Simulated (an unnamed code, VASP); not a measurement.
## Ru: VASP beside the unnamed code

```
CELL_PARAMETERS angstrom
1.93429 -4.05978 0.00000
1.93429 4.05978 0.00000
0.00000 0.00000 3.85689
ATOMIC_POSITIONS crystal
Ru 0.14976 0.85024 0.00000
Ru 0.64976 0.35024 0.50000
Ru 0.85024 0.14976 0.00000
Ru 0.35024 0.64976 0.50000
```

Alike in both runs: functional r2SCAN; k mesh 6 × 6 × 4; occupations gaussian, width 0.1 eV; no spin polarisation.

The unnamed code relaxed the structure, and its values are those at the end. VASP's run is a single point on that final structure, the one shown.

```csv
,VASP,unnamed code
version,VASP 6.6.1,unnamed code
potentials or method,"VASP PAW PBE potentials, release 64 (Ru_sv)","scalar-relativistic, plane waves, PAW"
plane-wave cutoff (eV),620,500
valence electrons in the cell,64,64
```

|  | VASP | unnamed code | unnamed code less VASP |
| --- | --- | --- | --- |
| gap on the k mesh at the Fermi level (eV) | none | none | - |
| pressure (GPa) | 0.1 | 0.0 | -0.11 |
| rms of the force components (eV/Å) | 0.003 | 0.000 | -0.0030 |

VASP's potentials were made for PBE, not for r2SCAN. A gap of «none» marks a metal or a gap that the smearing closes.

The k mesh is coarse, so the values compare programs but aren't converged.
